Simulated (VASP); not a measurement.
Set up this calculation in VASP 6.6.1, as the native input.

```
Task                   : single point
Functional             : PBEsol
Potentials or basis    : VASP PAW PBE potentials, release 64 (Mg, S)
Cutoff                 : 600 eV
k mesh                 : 6 × 6 × 6
Occupations            : gaussian, width 0.01 eV
Spin                   : no spin polarisation
Dipole correction      : no
Further INCAR settings : ALGO = Normal; EDIFF = 1e-06; NBANDS = 11
```

The structure of MgS lies in POSCAR:

```
MgS
1.0
    0.0000000000      2.7974445239      2.8661326752
    2.7974445239      0.0000000000      2.8661326752
    2.7974445239      2.7974445239      0.0000000000
Mg S
1 1
Direct
    0.0000000000      0.0000000000      0.0000000000
    0.2500000000      0.2500000000      0.2500000000
```

One way to write it, as run:

INCAR

```
SYSTEM = MgS
  PREC = Accurate
  ENCUT = 600
  EDIFF = 1E-6
  ISMEAR = 0
  SIGMA = 0.01
  LREAL = .False.
  LASPH = .True.
  NELM = 120
  ALGO = Normal
  ISIF = 2
  LWAVE = .False.
  LCHARG = .False.
  GGA = PS
  NBANDS = 11
  GGA_COMPAT = .False.
```

KPOINTS

```
regular mesh
0
Gamma
  6 6 6
  0 0 0
```

Potentials or basis: VASP PAW PBE potentials, release 64 (Mg, S).

Command:

```console
$ cat potpaw_PBE.64/Mg/POTCAR potpaw_PBE.64/S/POTCAR > POTCAR
$ mpirun -np 1 vasp_std > vasp.out
```

Results of the run:

```json
{
 "Pressure": "0.3 GPa",
 "Band gap on the k mesh": "3.33 eV"
}
```

Caveat: the PAW data sets were made with another functional, which shifts forces and pressure a little.

It took 7.4 s on 1 thread of Intel Xeon 8481C, on a shared host, peak memory 0.18 GiB.
